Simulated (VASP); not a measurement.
Here is a VASP 6.6.1 calculation.

INCAR

```
SYSTEM = MgO
ALGO     = Normal         ! electronic algorithm
DIPOL    = 0.5 0.5 0.374
EDIFF    = 1E-6           ! SCF threshold, eV
ENCUT    = 520            ! plane-wave cutoff, eV
GGA      = PE             ! functional
GGA_COMPAT= .False.      
IDIPOL   = 3            
ISIF     = 2              ! what is computed and relaxed
ISMEAR   = 0              ! smearing method
IVDW     = 12             ! dispersion correction
LASPH    = .True.         ! aspherical terms in the spheres
LCHARG   = .False.        ! write CHGCAR
LDIPOL   = .True.       
LREAL    = .False.        ! projectors in reciprocal space
LWAVE    = .False.        ! write WAVECAR
NBANDS   = 16             ! bands
NELM     = 120            ! most SCF steps
NELMDL   = -8           
PREC     = Accurate       ! precision mode
SIGMA    = 0.05           ! smearing width, eV
```

Contents of KPOINTS:

```
k-points
0
Gamma
  9 9 1
  0 0 0
```

The input POSCAR:

```
MgO
1.0
    3.2945171183      0.0000000000      0.0000000000
   -1.6472585592      2.8531355176      0.0000000000
    0.0000000000      0.0000000000     17.5000000000
Mg O
2 2
Direct
    0.3333333333      0.6666666667      0.2571428571
    0.3333333333      1.0000000000      0.4914285714
    0.6666666667      0.3333333333      0.2571428571
    0.6666666667      0.6666666667      0.4914285714
```

Potentials or basis: VASP PAW PBE potentials, release 64 (Mg, O).

The run is started by

```bash
$ cat potpaw_PBE.64/Mg/POTCAR potpaw_PBE.64/O/POTCAR > POTCAR
$ mpirun -np 1 vasp_std > vasp.out
```

Q: Predict the band gap on the k mesh.

A: 2.96 eV (least direct gap 3.33 eV).

Q: Predict the dispersion energy per atom.

A: -0.106 eV.

Q: Predict the largest force.

A: 0.091 eV/Å.

Forces on the atoms (eV/Å):
```
Mg   0.016 -0.009  0.089
Mg   0.001  0.019 -0.089
O   -0.001 -0.019  0.000
O   -0.017  0.009  0.000
```

Caveat: the cell differs from its parent crystal (layers slid over each other).

Timing: the PBE+D3(BJ) single point behind this (4 atoms in its input) needed 2.7 min of wall time on one MPI rank of Intel Xeon 8481C. The host was shared with other jobs, which can slow a run.
